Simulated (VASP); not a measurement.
Here is a VASP 6.6.1 calculation.

The input INCAR:

```
ALGO = Normal
EDIFF = 1E-6
ENCUT = 520
GGA = PS
ISIF = 2
ISMEAR = 0
LASPH = T
LCHARG = T
LELF = T
LREAL = F
LVHAR = T
LWAVE = F
NBANDS = 26
NELM = 60
PREC = Accurate
SIGMA = 0.05
```

KPOINTS

```
k-points
0
Gamma
  6 6 6
```

File POSCAR:

```
AlN
1.0
    4.3771405283      0.0000000000      0.0000000000
    0.0000000000     -4.3771405283      0.0000000000
    0.0000000000      0.0000000000     -4.3771405283
Al N
4 4
Direct
    0.0000000000      0.0000000000      0.0000000000
    0.5000000000      0.5000000000      0.0000000000
    0.5000000000      0.0000000000      0.5000000000
    0.0000000000      0.5000000000      0.5000000000
    0.7500000000      0.7500000000      0.7500000000
    0.2500000000      0.2500000000      0.7500000000
    0.2500000000      0.7500000000      0.2500000000
    0.7500000000      0.2500000000      0.2500000000
```

Potentials or basis: VASP PAW PBE potentials, release 64 (Al, N).

The run is started by

```sh
$ cat potpaw_PBE.64/Al/POTCAR potpaw_PBE.64/N/POTCAR > POTCAR
$ mpirun -np 1 vasp_std > vasp.out
```

(1) What does it give for the band gap on the k mesh?

(2) Predict the pressure.

Answers

(1) 3.18 eV.

(2) 0.1 GPa.

Caveat: the PAW data sets were made with another functional, which shifts forces and pressure a little.

The PBEsol single point behind this (8 atoms in its input) took 50 s of wall time on one MPI rank of Intel Xeon Platinum 8375C (Ice Lake). The host was shared with other jobs.
